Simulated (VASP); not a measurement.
Wanted: the native input for a VASP 6.6.1 run.

* Task: single point
* Functional: LDA
* Potentials or basis: VASP PAW LDA potentials, release 64 (La, Hg)
* Cutoff: 520 eV
* k mesh: 8 × 8 × 9
* Occupations: fermi-dirac, width 0.08 eV
* Spin: no spin polarisation
* Dipole correction: no
* Further INCAR settings: ALGO = Normal; EDIFF = 1e-06; NBANDS = 24

The structure of LaHg2 lies in POSCAR:

```
LaHg2
1.0
    5.0075782716      0.0000000000      0.0000000000
   -2.5037891358      4.3366899947      0.0000000000
    0.0000000000      0.0000000000      3.6400000000
La Hg
1 2
Direct
    0.0000000000      0.0000000000      0.0000000000
    0.3333333333      0.6666666667      0.5000000000
    0.6666666667      0.3333333333      0.5000000000
```

This cell differs from its parent crystal: equal xx and yy strain of +1 %.

These files were run (other wordings do the same):

INCAR

```
PREC     = Accurate       # precision mode
ENCUT    = 520            # plane-wave cutoff, eV
EDIFF    = 1E-6           # SCF threshold, eV
ISMEAR   = -1             # smearing method
SIGMA    = 0.08           # smearing width, eV
LREAL    = F              # projectors in reciprocal space
LASPH    = T              # aspherical terms in the spheres
NELM     = 60             # most SCF steps
ALGO     = Normal         # electronic algorithm
ISIF     = 2              # what is computed and relaxed
LWAVE    = F              # write WAVECAR
LCHARG   = F              # write CHGCAR
GGA      = CA             # functional
NBANDS   = 24             # bands
```

KPOINTS

```
regular mesh
0
Gamma
  8 8 9
```

Potentials or basis: VASP PAW LDA potentials, release 64 (La, Hg).

Launch:

```bash
$ cat potpaw_LDA.64/La/POTCAR potpaw_LDA.64/Hg/POTCAR > POTCAR
$ mpirun -np 1 vasp_std > vasp.out
```

It gave:

- Pressure: -4.0 GPa
- Band gap on the k mesh: zero (an odd number of electrons rules out a gap without spin polarisation)

Caveat: the cell differs from its parent crystal (equal xx and yy strain of +1 %); the cell stands under tension; spin-orbit coupling is left out, which moves the levels of the heavy elements.

It took 63 s on 1 thread of Intel(R) Xeon(R) 6975P-C (Granite Rapids), on a shared host, peak memory 0.25 GiB.
